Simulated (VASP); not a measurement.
**Li3Y: relaxation of volume and atoms at fixed shape with PBE**

Crystal: Li3Y.

```
Li Y
1.0
     6.56809    0.00000    0.00000
    -3.28405    5.68814    0.00000
     0.00000    0.00000    4.99279
Li Y
6 2
Direct
  0.29954 0.14977 0.75000
  0.85023 0.14977 0.75000
  0.85023 0.70046 0.75000
  0.70046 0.85023 0.25000
  0.14977 0.85023 0.25000
  0.14977 0.29954 0.25000
  0.66667 0.33333 0.25000
  0.33333 0.66667 0.75000
```

* Program: VASP 6.6.1
* Task: relaxation of volume and atoms at fixed shape
* Functional: PBE
* Potentials or basis: VASP PAW PBE potentials, release 64 (Li_sv, Y_sv)
* Cutoff: 600 eV
* k mesh: 4 × 4 × 5
* Occupations: methfessel-paxton, width 0.1 eV
* Spin: no spin polarisation
* Dipole correction: no
* Further INCAR settings: ALGO = Normal; EDIFF = 1e-06; IBRION = 2; EDIFFG = -0.03; NSW = 80; ISIF = 8

* Relaxed volume: 23.31 Å³/atom
* Relaxed cell: a = 6.567 Å, b = 6.567 Å, c = 4.992 Å, α = 90.00°, β = 90.00°, γ = 120.00°
* Space group after relaxing (to 0.1 Å): P6_3/mmc (No. 194)
* Energy gained by relaxing: 0.1 meV/atom
* Ionic steps: 3
* Pressure after relaxing: 0.0 GPa
* Largest force after relaxing: 0.024 eV/Å
* Band gap on the k mesh: zero (bands 20 and 21 overlap by 0.52 eV)

Forces in eV/Å, atoms in the order of the input:
```
Li   0.020  0.012  0.000
Li  -0.020  0.012  0.000
Li   0.000 -0.024  0.000
Li  -0.020 -0.012  0.000
Li   0.020 -0.012  0.000
Li   0.000  0.024  0.000
Y    0.000  0.000  0.000
Y    0.000  0.000  0.000
```

Step by step:
```csv
step,energy change (eV),largest force (eV/Å),pressure (GPa),volume (Å³)
1,0.0000,0.0350,0.00,186.53
2,-0.0003,0.0324,0.00,186.51
3,-0.0012,0.0235,0.02,186.46
```

Final structure:
```yaml
crystal:
  lattice:
    - [6.56724, 0.00000, 0.00000]
    - [-3.28362, 5.68739, 0.00000]
    - [0.00000, 0.00000, 4.99213]
  atoms:
    - { symbol: Li, position: [0.30073, 0.15036, 0.75000] }
    - { symbol: Li, position: [0.84964, 0.15036, 0.75000] }
    - { symbol: Li, position: [0.84964, 0.69927, 0.75000] }
    - { symbol: Li, position: [0.69927, 0.84964, 0.25000] }
    - { symbol: Li, position: [0.15036, 0.84964, 0.25000] }
    - { symbol: Li, position: [0.15036, 0.30073, 0.25000] }
    - { symbol: Y, position: [0.66667, 0.33333, 0.25000] }
    - { symbol: Y, position: [0.33333, 0.66667, 0.75000] }
```

Levels at points of the mesh, in eV from the Fermi level:
| k point | band 16 | band 17 | band 18 | band 19 | band 20 | band 21 | band 22 | band 23 | band 24 | band 25 |
| --- | --- | --- | --- | --- | --- | --- | --- | --- | --- | --- |
| (0.00, 0.00, 0.00) | -0.69 | -0.59 | -0.40 | -0.40 | -0.22 | -0.22 | 0.50 | 0.92 | 0.92 | 1.57 |
| (0.50, 0.00, 0.00) | -2.68 | -1.58 | -0.51 | -0.03 | 0.30 | 0.33 | 0.46 | 0.46 | 1.06 | 1.10 |

Wall time 2.1 min on 1 thread of Intel Xeon 8481C, with other jobs on the host, peak memory 0.39 GiB.

Caveat: the cutoff is under 1.25 times the usual one of these potentials, so pressure, stress and relaxed cells hold a basis-set (Pulay) error.
